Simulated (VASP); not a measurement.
# TiTe2: relaxation of shape and atoms at fixed volume with PBE+D3(BJ)

TiTe2:

```
Ti Te
1.0
     3.67895    0.00000    0.00000
    -1.83948    3.18606    0.00000
     0.00000    0.00000    6.37351
Ti Te
1 2
Direct
  0.00000 0.00000 0.00000
  0.33333 0.66667 0.26455
  0.66667 0.33333 0.73545
```

```json
{
  "Program": "VASP 6.6.1",
  "Task": "relaxation of shape and atoms at fixed volume",
  "Functional": "PBE",
  "Dispersion": "D3(BJ)",
  "Potentials or basis": "VASP PAW PBE potentials, release 64 (Ti_sv, Te)",
  "Cutoff": "500 eV",
  "k mesh": "8 × 8 × 4",
  "Occupations": "gaussian, width 0.05 eV",
  "Spin": "no spin polarisation",
  "Dipole correction": "no",
  "Further INCAR settings": "ALGO = Normal; EDIFF = 1e-07; IBRION = 2; EDIFFG = -0.04; NSW = 60; ISIF = 4"
}
```

```yaml
Energy_gained_by_relaxing: 9.7 meV/atom
Ionic_steps: 5
Pressure_after_relaxing: 0.4 GPa
Largest_force_after_relaxing: 0.005 eV/Å
Band_gap_on_the_k_mesh: zero (bands 12 and 13 overlap by 0.85 eV)
Dispersion_energy_per_atom: -0.529 eV
```

Forces in eV/Å, atoms in the order of the input:
```
Ti   0.000  0.000  0.000
Te   0.000  0.000  0.005
Te   0.000  0.000 -0.005
```

Step by step:
| step | energy change (eV) | largest force (eV/Å) | pressure (GPa) | volume (Å³) |
| --- | --- | --- | --- | --- |
| 1 | 0.0000 | 0.5493 | 2.45 | 74.71 |
| 2 | -0.0212 | 0.2492 | 1.36 | 74.71 |
| 3 | -0.0261 | 0.0186 | 0.57 | 74.71 |
| 4 | -0.0282 | 0.0138 | 0.49 | 74.71 |
| 5 | -0.0290 | 0.0053 | 0.42 | 74.71 |

Final structure:
```yaml
crystal:
  lattice:
    - [3.69331, 0.00000, 0.00000]
    - [-1.84666, 3.19850, 0.00000]
    - [0.00000, 0.00000, 6.32404]
  atoms:
    - { symbol: Ti, position: [0.00000, 0.00000, 0.00000] }
    - { symbol: Te, position: [0.33333, 0.66667, 0.27307] }
    - { symbol: Te, position: [0.66667, 0.33333, 0.72693] }
```

Levels at points of the mesh, in eV from the Fermi level:
```
           k point  band 10  band 11  band 12  band 13  band 14  band 15
(0.00, 0.00, 0.00)     0.26     0.46     0.46     0.84     1.30     1.30
(0.50, 0.00, 0.00)    -2.53    -1.71    -1.21    -0.03     1.30     1.66
(0.00, 0.00, 0.50)    -1.51     0.44     0.44     0.83     0.83     1.14
(0.50, 0.00, 0.50)    -2.12    -0.87    -0.43    -0.39     1.30     1.65
```

Wall time 2.4 min on 1 thread of Intel Xeon 8481C, with other jobs on the host, peak memory 0.22 GiB.

Caveat: spin-orbit coupling is left out, which moves the levels of the heavy elements.
